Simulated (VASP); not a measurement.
# Sb2Se5 (Pmmm) in VASP: single point with PBE

Aim: the single point of Sb2Se5 with PBE.

All numbers are computed with VASP 6.6.1; they aren't measurements. Logs are shortened: lines on timing, memory, paths and dates and some standing lists are left out, and cuts for length are marked.

### Step 1. The cell of the first run

It takes space group Pmmm (No. 47, orthorhombic). Conventional cell: a = 5.262 Å, b = 5.273 Å, c = 8.103 Å, α = 90.00°, β = 90.00°, γ = 90.00°. Within 3.5 Å of Sb (site symmetry mmm) lie 6 Se at 2.64 to 2.96 Å. Within 3.5 Å of Sb (site symmetry mmm) lie 6 Se at 2.63 to 2.70 Å. Within 3.6 Å of Se (site symmetry mm2) lie 1 Se at 2.70 Å and 3 Sb at 2.70 to 2.96 Å. Se (site symmetry mmm) has 2 Sb at 2.64 Å within 3.5 Å. Within 3.5 Å of Se (site symmetry mmm) lie 2 Sb at 2.63 Å. Se (site symmetry mmm) has 2 Sb at 2.64 Å within 3.5 Å.

The cell was generated, and may not be a known phase.

### Step 2. Single point, PBE

INCAR

```
SYSTEM = Sb2Se5
ALGO = Normal ; EDIFF = 1E-6
ENCUT = 500 ; GGA = PE
GGA_COMPAT = .False. ; ISIF = 2
ISMEAR = 0 ; LASPH = .True.
LCHARG = .False. ; LREAL = .False.
LWAVE = .False. ; NBANDS = 29
NELM = 120 ; PREC = Accurate
SIGMA = 0.15
```

KPOINTS

```
k-points
0
Gamma
  3 2 2
  0 0 0
```

POSCAR

```
Sb2Se5
1.0
    5.2616400985      0.0000000000      0.0000000000
    0.0000000000      5.2726556378      0.0000000000
    0.0000000000      0.0000000000      8.1026571977
Sb Se
2 5
Direct
    0.5000000000      0.0000000000      0.5000000000
    0.0000000000      0.0000000000      0.0000000000
    0.0000000000      0.0000000000      0.3336251695
    0.0000000000      0.0000000000      0.6663748305
    0.5000000000      0.5000000000      0.5000000000
    0.5000000000      0.0000000000      0.0000000000
    0.0000000000      0.5000000000      0.0000000000
```

Potentials or basis: VASP PAW PBE potentials, release 64 (Sb, Se).

Run with:

```
$ cat potpaw_PBE.64/Sb/POTCAR potpaw_PBE.64/Se/POTCAR > POTCAR
$ mpirun -np 1 vasp_std > vasp.out
```

OUTCAR:

```text
SYSTEM = Sb2Se5
   EDIFF = 1E-6
   ENCUT = 500
   GGA = PE
   ISIF = 2
   ISMEAR = 0
   LASPH = .True.
   LREAL = .False.
   NELM = 120
   PREC = Accurate

 ion  position               nearest neighbor table
   1  0.500  0.000  0.500-   5 2.64   5 2.64   3 2.96   4 2.96   3 2.96   4 2.96
   2  0.000  0.000  0.000-   6 2.63   6 2.63   7 2.64   7 2.64   3 2.70   4 2.70
   3  0.000  0.000  0.334-   4 2.70   2 2.70   1 2.96   1 2.96
   4  0.000  0.000  0.666-   3 2.70   2 2.70   1 2.96   1 2.96
   5  0.500  0.500  0.500-   1 2.64   1 2.64
   6  0.500  0.000  0.000-   2 2.63   2 2.63
   7  0.000  0.500  0.000-   2 2.64   2 2.64

  LATTYP: Found a simple orthorhombic cell.
 ALAT       =     5.2616400985
 B/A-ratio  =     1.0020935562
 C/A-ratio  =     1.5399489600

  Lattice vectors:

 A1 = (   5.2616400985,   0.0000000000,   0.0000000000)
 A2 = (   0.0000000000,   5.2726556378,   0.0000000000)
 A3 = (   0.0000000000,   0.0000000000,   8.1026571977)

Analysis of symmetry for initial positions (statically):
=====================================================================
 Subroutine PRICEL returns:
 Original cell was already a primitive cell.

 Routine SETGRP: Setting up the symmetry group for a
 simple orthorhombic supercell.

 Subroutine GETGRP returns: Found  8 space group operations
 (whereof  8 operations were pure point group operations)
 out of a pool of  8 trial point group operations.

The static configuration has the point symmetry D_2h.

Analysis of symmetry for dynamics (positions and initial velocities):
=====================================================================
 Subroutine PRICEL returns:
 Original cell was already a primitive cell.

 Routine SETGRP: Setting up the symmetry group for a
 simple orthorhombic supercell.

 Subroutine GETGRP returns: Found  8 space group operations
 (whereof  8 operations were pure point group operations)
 out of a pool of  8 trial point group operations.

The dynamic configuration has the point symmetry D_2h.

 Subroutine INISYM returns: Found  8 space group operations
 (whereof  8 operations are pure point group operations),
 and found     1 'primitive' translations

----------------------------------------------------------------------------------------

                                     Primitive cell

  volume of cell :     224.7905

  direct lattice vectors                    reciprocal lattice vectors
     5.261640099  0.000000000  0.000000000     0.190054808  0.000000000  0.000000000
     0.000000000  5.272655638  0.000000000     0.000000000  0.189657749  0.000000000
     0.000000000  0.000000000  8.102657198     0.000000000  0.000000000  0.123416304

  length of vectors
     5.261640099  5.272655638  8.102657198     0.190054808  0.189657749  0.123416304

  position of ions in fractional coordinates (direct lattice)
     0.500000000  0.000000000  0.500000000
     0.000000000  0.000000000  0.000000000
     0.000000000  0.000000000  0.333625170
     0.000000000  0.000000000  0.666374830
     0.500000000  0.500000000  0.500000000
     0.500000000  0.000000000  0.000000000
     0.000000000  0.500000000  0.000000000

  ion indices of the primitive-cell ions
   primitive index   ion index
                 1           1
                 2           2
                 3           3
                 4           4
                 5           5
                 6           6
                 7           7

----------------------------------------------------------------------------------------

 KPOINTS: k-points

Automatic generation of k-mesh.
 Grid dimensions read from file:
 generate k-points for:    3    2    2

 Generating k-lattice:

  Cartesian coordinates                     Fractional coordinates (reciprocal lattice)
     0.063351603  0.000000000  0.000000000     0.333333333  0.000000000  0.000000000
     0.000000000  0.094828875  0.000000000     0.000000000  0.500000000  0.000000000
     0.000000000  0.000000000  0.061708152     0.000000000  0.000000000  0.500000000

  Length of vectors
     0.063351603  0.094828875  0.061708152

  Shift w.r.t. Gamma in fractional coordinates (k-lattice)
     0.000000000  0.000000000  0.000000000

 Subroutine IBZKPT returns following result:
 ===========================================

 Found      8 irreducible k-points:

 Following reciprocal coordinates:
            Coordinates               Weight
  0.000000  0.000000  0.000000      1.000000
  0.333333  0.000000  0.000000      2.000000
  0.000000  0.500000  0.000000      1.000000
  0.333333  0.500000  0.000000      2.000000
  0.000000  0.000000  0.500000      1.000000
  0.333333  0.000000  0.500000      2.000000
  0.000000  0.500000  0.500000      1.000000
  0.333333  0.500000  0.500000      2.000000
   k-points           NKPTS =      8   k-points in BZ     NKDIM =      8   number of bands    NBANDS=     29
   number of dos      NEDOS =    301   number of ions     NIONS =      7
   total plane-waves  NPLWV =  96000
   dimension x,y,z NGX =    40 NGY =   40 NGZ =   60
   dimension x,y,z NGXF=    80 NGYF=   80 NGZF=  120
   ions per type =               2   5
   NGX,Y,Z   is equivalent  to a cutoff of  12.64, 12.61, 12.31 a.u.
   NGXF,Y,Z  is equivalent  to a cutoff of  25.28, 25.22, 24.62 a.u.
 SYSTEM =  Sb2Se5
   PREC   = accura    normal or accurate (medium, high low for compatibility)
   ISTART =      0    job   : 0-new  1-cont  2-samecut
   ICHARG =      2    charge: 1-file 2-atom 10-const
   ISPIN  =      1    spin polarized calculation?
   LNONCOLLINEAR =      F non collinear calculations
   LSORBIT =      F    spin-orbit coupling
   LASPH  =      T    aspherical Exc in radial PAW
   ENCUT  =  500.0 eV  36.75 Ry    6.06 a.u.   9.59  9.61 14.77*2*pi/ulx,y,z
   NELM   =    120;   NELMIN=  2; NELMDL= -5     # of ELM steps
   EDIFF  = 0.1E-05   stopping-criterion for ELM
   LREAL  =      F    real-space projection
   EDIFFG = 0.1E-04   stopping-criterion for IOM
   NSW    =      0    number of steps for IOM
   IBRION =     -1    ionic relax: 0-MD 1-quasi-New 2-CG
   NFREE  =      0    steps in history (QN), initial steepest desc. (CG)
   ISIF   =      2    stress and relaxation
   ISYM   =      2    0-nonsym 1-usesym 2-fastsym
   POTIM  = 0.5000    time-step for ionic-motion
   TEBEG  =    0.0;   TEEND  =   0.0 temperature during run
   PSTRESS=    0.0 pullay stress
   NELECT =      40.0000    total number of electrons
   NUPDOWN=      -1.0000    fix difference up-down
   EMIN   =  10.00;   EMAX   =-10.00  energy-range for DOS
   EFERMI =   0.00;   METHOD = LEGACY
   ISMEAR =     0;   SIGMA  =   0.15  broadening in eV -4-tet -1-fermi 0-gaus
   EFERMI_NEDOS =   21; number of points for ismear=-14 and -15
   IALGO  =     38    algorithm
   IMIX   =      4    mixing-type and parameters
     AMIX     =   0.40;   BMIX     =  1.00
     AMIX_MAG =   1.60;   BMIX_MAG =  1.00
  volume/ion in A,a.u.               =      32.11       216.71
  Fermi-wavevector in a.u.,A,eV,Ry     =   0.920807  1.740074 11.536194  0.847886
  Thomas-Fermi vector in A             =   2.046154
   LORBIT       =      0    0 simple, 1 ext, 2 COOP (PROOUT), +10 PAW based schemes
   GGA     = PE    functional components
   LHFCALC =     F    Hartree Fock is set to
   AEXX    =    0.0000 exact exchange contribution
   IVDW    =     0    specifies the selected vdW correction
   LEPSILON=     F    determine dielectric tensor
   LRPA    =     F    only Hartree local field effects (RPA)
 non-spin polarized calculation
 Gauss-broadening in eV      SIGMA  =   0.15
  energy-cutoff  :      500.00
  volume of cell :      224.79
 maximum number of plane-waves:      5766
 NGX is ok and might be reduce to    40

 number of electron      39.9999996 magnetization

 Free energy of the ion-electron system (eV)
  ---------------------------------------------------
  ext. energy  EPLUGINS =         0.00000000
  ---------------------------------------------------
  free energy    TOTEN  =       -22.89522145 eV

  energy without entropy =      -22.83773811  energy(sigma->0) =      -22.86647978

 E-fermi :   2.1131     XC(G=0):  -8.3203

 val. band max:        2.0862827665   @ k =   0.3333   0.5000   0.5000
 cond. band min:       2.1260887971   @ k =   0.0000   0.5000   0.5000
 fundamental gap:      0.0398060306
 Fermi energy:         2.1130759181

 k-point     1 :       0.0000    0.0000    0.0000
  band No.  band energies     occupation
      1     -11.9915      2.00000
      2     -11.0559      2.00000
      3     -10.0212      2.00000
      4      -9.7056      2.00000
      5      -9.2893      2.00000
      6      -5.7236      2.00000
[... 21 lines left out ...]
     28       8.4251      0.00000
     29       8.5242      0.00000

 k-point     2 :       0.3333    0.0000    0.0000
  band No.  band energies     occupation
      1     -11.6717      2.00000
      2     -10.8015      2.00000
      3     -10.3222      2.00000
      4      -9.6772      2.00000
      5      -9.6552      2.00000
      6      -6.4035      2.00000
[... 21 lines left out ...]
     28       8.1373      0.00000
     29       8.5467      0.00000

 k-point     3 :       0.0000    0.5000    0.0000
  band No.  band energies     occupation
      1     -11.6561      2.00000
      2     -10.3068      2.00000
      3     -10.2511      2.00000
      4     -10.1127      2.00000
      5      -9.6881      2.00000
      6      -7.4267      2.00000
[... 21 lines left out ...]
     28       8.7645      0.00000
     29       9.2763      0.00000

 k-point     4 :       0.3333    0.5000    0.0000
  band No.  band energies     occupation
      1     -11.3850      2.00000
      2     -10.2317      2.00000
      3     -10.1049      2.00000
      4     -10.0085      2.00000
      5      -9.6392      2.00000
      6      -8.2423      2.00000
[... 85 lines left out ...]
     28       8.3856      0.00000
     29       8.8159      0.00000

 k-point     7 :       0.0000    0.5000    0.5000
  band No.  band energies     occupation
      1     -11.3940      2.00000
      2     -10.9799      2.00000
      3     -10.2425      2.00000
      4     -10.1217      2.00000
      5      -9.2544      2.00000
      6      -7.2391      2.00000
[... 21 lines left out ...]
     28       8.7774      0.00000
     29       9.3314      0.00000

 k-point     8 :       0.3333    0.5000    0.5000
  band No.  band energies     occupation
      1     -11.1818      2.00000
      2     -10.5424      2.00000
      3     -10.2294      2.00000
      4     -10.1072      2.00000
      5      -9.5605      2.00000
      6      -8.0038      2.00000
[... 21 lines left out ...]
     28       6.2934      0.00000
     29       7.8983      0.00000

------------------------ aborting loop because EDIFF is reached ----------------------------------------

  FORCE on cell =-STRESS in cart. coord.  units (eV):
  Direction    XX          YY          ZZ          XY          YZ          ZX
  --------------------------------------------------------------------------------------
  -------------------------------------------------------------------------------------
  Total       -0.0742745      0.1143974     -0.1988995      0.0000000      0.0000000      0.0000000
  in kB       -0.5293862      0.8153589     -1.4176410      0.0000000      0.0000000      0.0000000
  external PRESSURE =      -0.3772227 kB  Pullay stress =       0.0000000 kB

 VOLUME and BASIS-vectors are now :
 -----------------------------------------------------------------------------
  energy-cutoff  :      500.00
  volume of cell :      224.79
      direct lattice vectors                 reciprocal lattice vectors
     5.261640099  0.000000000  0.000000000     0.190054808  0.000000000  0.000000000
     0.000000000  5.272655638  0.000000000     0.000000000  0.189657749  0.000000000
     0.000000000  0.000000000  8.102657198     0.000000000  0.000000000  0.123416304

 POSITION                                       TOTAL-FORCE (eV/Angst)
 -----------------------------------------------------------------------------------
      2.63082      0.00000      4.05133         0.000000      0.000000      0.000000
      0.00000      0.00000      0.00000         0.000000      0.000000      0.000000
      0.00000      0.00000      2.70325         0.000000     -0.000000      0.041117
      0.00000      0.00000      5.39941         0.000000     -0.000000     -0.041117
      2.63082      2.63633      4.05133         0.000000      0.000000      0.000000
      2.63082      0.00000      0.00000         0.000000      0.000000      0.000000
      0.00000      2.63633      0.00000         0.000000      0.000000      0.000000
 -----------------------------------------------------------------------------------
    total drift:                                0.000000      0.000000      0.000000

  FREE ENERGIE OF THE ION-ELECTRON SYSTEM (eV)
  ---------------------------------------------------
  free  energy   TOTEN  =       -22.8952214502 eV

  energy  without entropy=      -22.8377381115  energy(sigma->0) =      -22.86647978
```

It took 65 s on 1 thread of Intel Xeon 8481C, shared host; peak memory 0.3 GiB.

What came out:

```
Free energy            : -22.8952 eV
Pressure               : 0.0 GPa
Largest force          : 0.041 eV/Å
Band gap on the k mesh : zero (bands 20 and 21 overlap by 0.58 eV)
```

Forces on the atoms (eV/Å):
```
Sb   0.000  0.000  0.000
Sb   0.000  0.000  0.000
Se   0.000  0.000  0.041
Se   0.000  0.000 -0.041
Se   0.000  0.000  0.000
Se   0.000  0.000  0.000
Se   0.000  0.000  0.000
```

Levels at points of the mesh, in eV from the Fermi level:
```csv
k point,band 18,band 19,band 20,band 21,band 22,band 23
"(0.00, 0.00, 0.00)",-0.59,-0.46,-0.25,-0.23,0.18,1.75
"(0.00, 0.50, 0.00)",-0.87,-0.77,0.08,0.52,0.59,1.05
"(0.00, 0.00, 0.50)",-0.42,-0.32,-0.32,-0.22,0.98,1.79
"(0.00, 0.50, 0.50)",-0.77,-0.58,-0.13,0.01,0.21,1.47
```

Caveat: the k points lie up to 0.60 Å⁻¹ apart, too coarse for converged energies and pressures of a metal; spin-orbit coupling is left out, which moves the levels of the heavy elements.

The gap in the log of VASP goes by the Fermi energy; the results here count the filled bands.